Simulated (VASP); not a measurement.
A run of VASP 6.6.1 is set up as follows.

INCAR

```
  ALGO = Normal
  EDIFF = 1E-7
  EDIFFG = -0.08
  ENCUT = 500
  GGA = PE
  GGA_COMPAT = F
  IBRION = 2
  ISIF = 3
  ISMEAR = 0
  LASPH = T
  LCHARG = F
  LMAXMIX = 6
  LREAL = F
  LWAVE = F
  NELM = 200
  NELMIN = 4
  NSW = 36
  PREC = Accurate
  SIGMA = 0.15
```

KPOINTS

```
k-points
0
Gamma
  2 2 2
```

File POSCAR:

```
Nd3Si2I
1.0
    3.9361215100     -4.0265960500      0.0000000000
    3.9361215100      4.0265960500      0.0000000000
    0.0000000000      0.0000000000      6.1271485700
Nd Si I
3 2 1
Direct
    0.0000000000      0.5000000000      0.0000000000
    0.5000000000      0.0000000000      0.0000000000
    0.5000000000      0.5000000000      0.0000000000
    0.8822691800      0.1177308200      0.0000000000
    0.1177308200      0.8822691800      0.0000000000
    0.5000000000      0.5000000000      0.5000000000
```

Potentials or basis: VASP PAW PBE potentials, release 64 (Nd_3, Si, I), 4f in core.

Launch:

```console
$ cat potpaw_PBE.64/Nd_3/POTCAR potpaw_PBE.64/Si/POTCAR potpaw_PBE.64/I/POTCAR > POTCAR
$ mpirun -np 1 vasp_std > vasp.out
```

What does it give for the relaxed volume?

47.65 Å³/atom.

Predict the space group after relaxing (to 0.1 Å).

Cmmm (No. 65).

What does it give for the relaxed cell?

a = 6.919 Å, b = 6.919 Å, c = 6.302 Å, α = 90.00°, β = 90.00°, γ = 71.38°.

Final structure:
```
CELL_PARAMETERS angstrom
5.61963 -4.03650 0.00000
5.61963 4.03650 0.00000
0.00000 0.00000 6.30191
ATOMIC_POSITIONS crystal
Nd 0.00000 0.50000 0.00000
Nd 0.50000 0.00000 0.00000
Nd 0.50000 0.50000 0.00000
Si 0.86176 0.13824 0.00000
Si 0.13824 0.86176 0.00000
I 0.50000 0.50000 0.50000
```

Caveat: the k points lie up to 0.50 Å⁻¹ apart in the final cell, too coarse for converged energies and pressures of a metal; the volume moved by over 15 % at a fixed basis, so the end points are rough; spin-orbit coupling is left out, which moves the levels of the heavy elements; the 4f electrons are frozen in the core, so they carry no moment and show no levels; the run has no spin polarisation. Spin polarisation is off, so any magnetic state and its effect on volume and gap are missing.

Run time: the PBE cell relaxation behind this (6 atoms in its input) took 6.1 min of wall time on one MPI rank of AMD EPYC 9R45 (Zen 5). The host was shared with other jobs.
